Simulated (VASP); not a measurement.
# Rh (P6_3/mmc) in VASP: a series of runs

Rh is run at these levels: PBE; tasks: single point.

All numbers are computed with VASP 6.6.1; they aren't measurements. Logs are shortened: lines on timing, memory, paths and dates and some standing lists are left out, and cuts for length are marked.

## 1. The cell of the first run

The structure is hexagonal, space group P6_3/mmc (No. 194). The conventional cell has a = 2.640 Å, b = 2.640 Å, c = 4.672 Å, α = 90.00°, β = 90.00°, γ = 120.00°. Rh (site symmetry -6m2) has 12 Rh at 2.64 to 2.79 Å within 3.5 Å.

This isn't the form of Rh at room conditions, which is fcc.

## 2. Single point, PBE

Contents of INCAR:

```
  PREC = Accurate
  ENCUT = 500
  EDIFF = 1E-6
  ISMEAR = 0
  SIGMA = 0.15
  LREAL = False
  LASPH = True
  NELM = 120
  ALGO = Normal
  ISIF = 2
  LWAVE = False
  LCHARG = False
  GGA = PE
  NBANDS = 22
  GGA_COMPAT = False
```

Contents of KPOINTS:

```
Automatic mesh
0
Gamma
  30 30 16
```

Contents of POSCAR:

```
Rh
1.0
    2.6395830769      0.0000000000      0.0000000000
   -1.3197915385      2.2859460000      0.0000000000
    0.0000000000      0.0000000000      4.6724981857
Rh
2
Direct
    0.6666666667      0.3333333333      0.7500000000
    0.3333333333      0.6666666667      0.2500000000
```

Potentials or basis: VASP PAW PBE potentials, release 64 (Rh_pv).

The run is started by

```
$ cat potpaw_PBE.64/Rh_pv/POTCAR > POTCAR
$ mpirun -np 1 vasp_std > vasp.out
```

OUTCAR:

```text
PREC = Accurate
   ENCUT = 500
   EDIFF = 1E-6
   ISMEAR = 0
   LREAL = False
   LASPH = True
   NELM = 120
   ISIF = 2
   GGA = PE

 ion  position               nearest neighbor table
   1  0.667  0.333  0.750-   2 2.79   2 2.79   2 2.79   2 2.79   2 2.79   2 2.79
   2  0.333  0.667  0.250-   1 2.79   1 2.79   1 2.79   1 2.79   1 2.79   1 2.79

  LATTYP: Found a hexagonal cell.
 ALAT       =     2.6395830769
 C/A-ratio  =     1.7701652305

  Lattice vectors:

 A1 = (   2.6395830769,   0.0000000000,   0.0000000000)
 A2 = (  -1.3197915385,   2.2859460000,   0.0000000000)
 A3 = (   0.0000000000,   0.0000000000,   4.6724981857)

Analysis of symmetry for initial positions (statically):
=====================================================================
 Subroutine PRICEL returns:
 Original cell was already a primitive cell.

 Routine SETGRP: Setting up the symmetry group for a
 hexagonal supercell.

 Subroutine GETGRP returns: Found 24 space group operations
 (whereof 12 operations were pure point group operations)
 out of a pool of 24 trial point group operations.

The static configuration has the point symmetry D_3d.
 The point group associated with its full space group is D_6h.

Analysis of symmetry for dynamics (positions and initial velocities):
=====================================================================
 Subroutine PRICEL returns:
 Original cell was already a primitive cell.

 Routine SETGRP: Setting up the symmetry group for a
 hexagonal supercell.

 Subroutine GETGRP returns: Found 24 space group operations
 (whereof 12 operations were pure point group operations)
 out of a pool of 24 trial point group operations.

The dynamic configuration has the point symmetry D_3d.
 The point group associated with its full space group is D_6h.

 Subroutine INISYM returns: Found 24 space group operations
 (whereof 12 operations are pure point group operations),
 and found     1 'primitive' translations

----------------------------------------------------------------------------------------

                                     Primitive cell

  volume of cell :      28.1936

  direct lattice vectors                    reciprocal lattice vectors
     2.639583077  0.000000000  0.000000000     0.378847708  0.218727826  0.000000000
    -1.319791539  2.285946000  0.000000000     0.000000000  0.437455653  0.000000000
     0.000000000  0.000000000  4.672498186     0.000000000  0.000000000  0.214018275

  length of vectors
     2.639583077  2.639583077  4.672498186     0.437455653  0.437455653  0.214018275

  position of ions in fractional coordinates (direct lattice)
     0.666666667  0.333333333  0.750000000
     0.333333333  0.666666667  0.250000000

  ion indices of the primitive-cell ions
   primitive index   ion index
                 1           1
                 2           2

----------------------------------------------------------------------------------------

 KPOINTS: Automatic mesh

Automatic generation of k-mesh.
 Grid dimensions read from file:
 generate k-points for:   30   30   16

 Generating k-lattice:

  Cartesian coordinates                     Fractional coordinates (reciprocal lattice)
     0.012628257  0.007290928  0.000000000     0.033333333  0.000000000  0.000000000
     0.000000000  0.014581855  0.000000000     0.000000000  0.033333333  0.000000000
     0.000000000  0.000000000  0.013376142     0.000000000  0.000000000  0.062500000

  Length of vectors
     0.014581855  0.014581855  0.013376142

  Shift w.r.t. Gamma in fractional coordinates (k-lattice)
     0.000000000  0.000000000  0.000000000

 Subroutine IBZKPT returns following result:
 ===========================================

 Found    819 irreducible k-points:

 Following reciprocal coordinates:
            Coordinates               Weight
  0.000000  0.000000  0.000000      1.000000
  0.033333  0.000000  0.000000      6.000000
  0.066667  0.000000  0.000000      6.000000
  0.100000  0.000000  0.000000      6.000000
  0.133333  0.000000  0.000000      6.000000
  0.166667  0.000000  0.000000      6.000000
[... 16 lines left out ...]
  0.233333  0.033333  0.000000     12.000000
  0.266667  0.033333  0.000000     12.000000
 [... further k-points ...]
   k-points           NKPTS =    819   k-points in BZ     NKDIM =    819   number of bands    NBANDS=     22
   number of dos      NEDOS =    301   number of ions     NIONS =      2
   total plane-waves  NPLWV =  14400
   dimension x,y,z NGX =    20 NGY =   20 NGZ =   36
   dimension x,y,z NGXF=    40 NGYF=   40 NGZF=   72
   ions per type =               2
   NGX,Y,Z   is equivalent  to a cutoff of  12.60, 12.60, 12.81 a.u.
   NGXF,Y,Z  is equivalent  to a cutoff of  25.19, 25.19, 25.62 a.u.
 SYSTEM =  unknown system
   PREC   = accura    normal or accurate (medium, high low for compatibility)
   ISTART =      0    job   : 0-new  1-cont  2-samecut
   ICHARG =      2    charge: 1-file 2-atom 10-const
   ISPIN  =      1    spin polarized calculation?
   LNONCOLLINEAR =      F non collinear calculations
   LSORBIT =      F    spin-orbit coupling
   LASPH  =      T    aspherical Exc in radial PAW
   ENCUT  =  500.0 eV  36.75 Ry    6.06 a.u.   4.81  4.81  8.52*2*pi/ulx,y,z
   NELM   =    120;   NELMIN=  2; NELMDL= -5     # of ELM steps
   EDIFF  = 0.1E-05   stopping-criterion for ELM
   LREAL  =      F    real-space projection
   EDIFFG = 0.1E-04   stopping-criterion for IOM
   NSW    =      0    number of steps for IOM
   IBRION =     -1    ionic relax: 0-MD 1-quasi-New 2-CG
   NFREE  =      0    steps in history (QN), initial steepest desc. (CG)
   ISIF   =      2    stress and relaxation
   ISYM   =      2    0-nonsym 1-usesym 2-fastsym
   POTIM  = 0.5000    time-step for ionic-motion
   TEBEG  =    0.0;   TEEND  =   0.0 temperature during run
   PSTRESS=    0.0 pullay stress
   NELECT =      30.0000    total number of electrons
   NUPDOWN=      -1.0000    fix difference up-down
   EMIN   =  10.00;   EMAX   =-10.00  energy-range for DOS
   EFERMI =   0.00;   METHOD = LEGACY
   ISMEAR =     0;   SIGMA  =   0.15  broadening in eV -4-tet -1-fermi 0-gaus
   EFERMI_NEDOS =   21; number of points for ismear=-14 and -15
   IALGO  =     38    algorithm
   IMIX   =      4    mixing-type and parameters
     AMIX     =   0.40;   BMIX     =  1.00
     AMIX_MAG =   1.60;   BMIX_MAG =  1.00
  volume/ion in A,a.u.               =      14.10        95.13
  Fermi-wavevector in a.u.,A,eV,Ry     =   1.671341  3.158377 38.006258  2.793381
  Thomas-Fermi vector in A             =   2.756681
   LORBIT       =      0    0 simple, 1 ext, 2 COOP (PROOUT), +10 PAW based schemes
   GGA     = PE    functional components
   LHFCALC =     F    Hartree Fock is set to
   AEXX    =    0.0000 exact exchange contribution
   IVDW    =     0    specifies the selected vdW correction
   LEPSILON=     F    determine dielectric tensor
   LRPA    =     F    only Hartree local field effects (RPA)
 non-spin polarized calculation
 Gauss-broadening in eV      SIGMA  =   0.15
  energy-cutoff  :      500.00
  volume of cell :       28.19
 maximum number of plane-waves:       734
 NGX is ok and might be reduce to    20

 number of electron      30.0000001 magnetization

 Free energy of the ion-electron system (eV)
  ---------------------------------------------------
  ext. energy  EPLUGINS =         0.00000000
  ---------------------------------------------------
  free energy    TOTEN  =       -14.33130000 eV

  energy without entropy =      -14.29500331  energy(sigma->0) =      -14.31315165

 E-fermi :  11.4637     XC(G=0): -13.8614

 val. band max:       11.4627699182   @ k =   0.3333   0.0333   0.1250
 cond. band min:      11.4639964164   @ k =   0.3333   0.0000   0.4375
 fundamental gap:      0.0012264982
 Fermi energy:        11.4636834037

 k-point     1 :       0.0000    0.0000    0.0000
  band No.  band energies     occupation
      1     -35.4027      2.00000
      2     -34.9057      2.00000
      3     -34.9057      2.00000
      4     -34.8670      2.00000
      5     -34.8483      2.00000
      6     -34.8483      2.00000
[... 14 lines left out ...]
     21      28.2740      0.00000
     22      30.1351      0.00000

 k-point     2 :       0.0333    0.0000    0.0000
  band No.  band energies     occupation
      1     -35.4004      2.00000
      2     -34.9132      2.00000
      3     -34.9078      2.00000
      4     -34.8673      2.00000
      5     -34.8559      2.00000
      6     -34.8497      2.00000
[... 14 lines left out ...]
     21      28.3378      0.00000
     22      30.1902      0.00000

 k-point     3 :       0.0667    0.0000    0.0000
  band No.  band energies     occupation
      1     -35.3934      2.00000
      2     -34.9352      2.00000
      3     -34.9140      2.00000
      4     -34.8783      2.00000
      5     -34.8683      2.00000
      6     -34.8541      2.00000
[... 14 lines left out ...]
     21      28.5246      0.00000
     22      30.3354      0.00000

 k-point     4 :       0.1000    0.0000    0.0000
  band No.  band energies     occupation
      1     -35.3821      2.00000
      2     -34.9708      2.00000
      3     -34.9238      2.00000
      4     -34.9144      2.00000
      5     -34.8699      2.00000
      6     -34.8611      2.00000
[... 14 lines left out ...]
     21      28.8182      0.00000
     22      30.4973      0.00000

 k-point     5 :       0.1333    0.0000    0.0000
  band No.  band energies     occupation
      1     -35.3667      2.00000
      2     -35.0185      2.00000
      3     -34.9623      2.00000
      4     -34.9370      2.00000
      5     -34.8724      2.00000
      6     -34.8706      2.00000
[... 417 lines left out ...]
 k-point    22 :       0.2000    0.0333    0.0000
  band No.  band energies     occupation
      1     -35.3118      2.00000
      2     -35.1764      2.00000
      3     -35.1221      2.00000
      4     -34.9807      2.00000
      5     -34.9057      2.00000
      6     -34.8836      2.00000
[... 14 lines left out ...]
     21      29.3879      0.00000
     22      29.8781      0.00000

 k-point    23 :       0.2333    0.0333    0.0000
  band No.  band energies     occupation
      1     -35.2860      2.00000
      2     -35.2460      2.00000
      3     -35.1896      2.00000
      4     -35.0003      2.00000
      5     -34.9205      2.00000
      6     -34.8901      2.00000
[... 14 lines left out ...]
     21      28.7596      0.00000
     22      29.2061      0.00000

 k-point    24 :       0.2667    0.0333    0.0000
  band No.  band energies     occupation
      1     -35.3154      2.00000
      2     -35.2588      2.00000
      3     -35.2565      2.00000
      4     -35.0196      2.00000
      5     -34.9354      2.00000
      6     -34.8981      2.00000
[... 14 lines left out ...]
     21      28.1075      0.00000
     22      28.4740      0.00000

 [... further k-points ...]
[... 5 lines left out ...]
  --------------------------------------------------------------------------------------
  -------------------------------------------------------------------------------------
  Total        1.8508903      1.8508903     -2.4543771     -0.0000000      0.0000000      0.0000000
  in kB      105.1818545    105.1818545   -139.4766233     -0.0000000      0.0000000      0.0000000
  external PRESSURE =      23.6290286 kB  Pullay stress =       0.0000000 kB

 VOLUME and BASIS-vectors are now :
 -----------------------------------------------------------------------------
  energy-cutoff  :      500.00
  volume of cell :       28.19
      direct lattice vectors                 reciprocal lattice vectors
     2.639583077  0.000000000  0.000000000     0.378847708  0.218727826  0.000000000
    -1.319791539  2.285946000  0.000000000     0.000000000  0.437455653  0.000000000
     0.000000000  0.000000000  4.672498186     0.000000000  0.000000000  0.214018275

 POSITION                                       TOTAL-FORCE (eV/Angst)
 -----------------------------------------------------------------------------------
      1.31979      0.76198      3.50437         0.000000     -0.000000      0.000000
     -0.00000      1.52396      1.16812        -0.000000      0.000000      0.000000
 -----------------------------------------------------------------------------------
    total drift:                                0.000000     -0.000000      0.000000

  FREE ENERGIE OF THE ION-ELECTRON SYSTEM (eV)
  ---------------------------------------------------
  free  energy   TOTEN  =       -14.3312999971 eV

  energy  without entropy=      -14.2950033125  energy(sigma->0) =      -14.31315165
```

Run time: 10 min. Hardware: 1 thread of Oxide Virtual Turin-like, shared host; peak memory 0.4 GiB.

Results:

```yaml
Free_energy: -14.3313 eV
Pressure: 2.4 GPa
Band_gap_on_the_k_mesh: zero (bands 15 and 16 overlap by 2.58 eV)
```

Stress tensor (GPa, compression positive):
```
 10.52   0.00   0.00
  0.00  10.52   0.00
  0.00   0.00 -13.95
```

Caveat: the stress differs along the axes, from -14 to 11 GPa.

[end of part 1 of 2]
